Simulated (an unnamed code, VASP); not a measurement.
**MoSeO in VASP and in the unnamed code**

```
CELL_PARAMETERS angstrom
3.11953 0.00000 0.00000
-1.55976 2.70159 0.00000
0.00000 0.00000 29.71423
ATOMIC_POSITIONS crystal
Mo 0.00000 0.00000 0.31166
O 0.33333 0.66667 0.34529
Se 0.66667 0.33333 0.25171
```

Alike in both runs: task single point; functional PBE; k mesh 12 × 12 × 1; occupations fermi-dirac, width 0.02 eV; no spin polarisation.

|  | VASP | unnamed code |
| --- | --- | --- |
| version | VASP 6.6.1 | unnamed code |
| potentials or method | VASP PAW PBE potentials, release 64 (Mo_sv, O, Se) | plane waves, PAW |
| plane-wave cutoff (eV) | 520 | 420 |
| valence electrons in the cell | 26 | 36 |

```tsv
	VASP	unnamed code	unnamed code less VASP
rms of the force components (eV/Å)	0.177	0.159	-0.0177
```

Atom by atom the forces differ by 0.018 eV/Å (rms over components). The functional is the same, so the differences come from potentials, cutoffs and numerics. VASP's potentials hold 26 valence electrons a cell and the unnamed code's 36, so a difference there can come from the potentials and not from the codes.
